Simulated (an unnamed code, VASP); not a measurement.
# BP in VASP and in the unnamed code

INCAR

```
SYSTEM = BP
PREC     = Accurate       ! precision mode
ENCUT    = 520            ! plane-wave cutoff, eV
EDIFF    = 1E-6           ! SCF threshold, eV
ISMEAR   = -1             ! smearing method
SIGMA    = 0.05           ! smearing width, eV
LREAL    = .FALSE.        ! projectors in reciprocal space
LASPH    = .TRUE.         ! aspherical terms in the spheres
NELM     = 100            ! most SCF steps
ALGO     = Normal         ! electronic algorithm
ISIF     = 2              ! what is computed and relaxed
LWAVE    = .FALSE.        ! write WAVECAR
LCHARG   = .FALSE.        ! write CHGCAR
GGA      = PE             ! functional
NBANDS   = 11             ! bands
```

KPOINTS

```
regular mesh
0
G
  15 15 15
  0 0 0
```

Contents of POSCAR:

```
BP
1.0
    0.0000000000      2.2690000000      2.2690000000
    2.2690000000      0.0000000000      2.2690000000
    2.2690000000      2.2690000000      0.0000000000
P B
1 1
Direct
    0.7720361393      0.7720361393      0.7279638607
    0.0000000000      0.0000000000      0.0000000000
```

Input for the unnamed code:

```yaml
crystal:
  lattice:
    - [0.0, 2.269, 2.269]
    - [2.269, 0.0, 2.269]
    - [2.269, 2.269, 0.0]
  atoms:
    - { symbol: P, position: [0.7720361393, 0.7720361393, 0.7279638607] }
    - { symbol: B, position: [0.0, 0.0, 0.0] }
hamiltonian:
  xc: pbe
  pseudopotentials:
    kind: all_electron
    lapw: { basis_error: 0.0001, muffin_tin_radii: { P: 1.005, B: 0.826 } }
kpoints:
  mp_grid: { grid: [15, 15, 15] }
scf:
  occupations: { method: fermi_dirac, width: 0.05 }
  convergence: { dr2_threshold: 1.0e-09 }
output:
  eigenvalues: true
  forces: true
  stress: true
```

Alike in both runs: task single point; functional PBE; k mesh 15 × 15 × 15; occupations fermi-dirac, width 0.05 eV; no spin polarisation.

|  | VASP | unnamed code |
| --- | --- | --- |
| version | VASP 6.6.1 | unnamed code |
| potentials or method | VASP PAW PBE potentials, release 64 (P, B), cutoff 520 eV | all-electron LAPW, scalar-relativistic |

|  | VASP | unnamed code | unnamed code less VASP |
| --- | --- | --- | --- |
| gap on the k mesh at the Fermi level (eV) | 0.38 | 0.38 | +0.005 |
| least direct gap on the mesh (eV) | 2.12 | 2.12 | +0.007 |
| pressure (GPa) | 1.8 | 2.0 | +0.19 |
| traceless stress, the component that is largest in VASP (GPa) | 5.05 | 5.09 | +0.037 |
| rms of the force components (eV/Å) | 1.086 | 1.089 | +0.0032 |

Atom by atom the forces differ by 0.003 eV/Å (rms over components). The unnamed code ran all-electron here, and VASP with PAW potentials.

Run times:

- unnamed code: 35 s of wall time on 2 threads of an AMD EPYC 9R14 (Zen 4), started by `dft run input.yaml --threads 2 --pin off --max-ram 5120MiB --backend cpu --events-out ev --progress --plain --runs-dir out`.

Each run was timed once on a host shared with other jobs, which can slow it. A run may also have computed things that aren't shown. The unnamed code was a development build. These times show the scale of the cost.
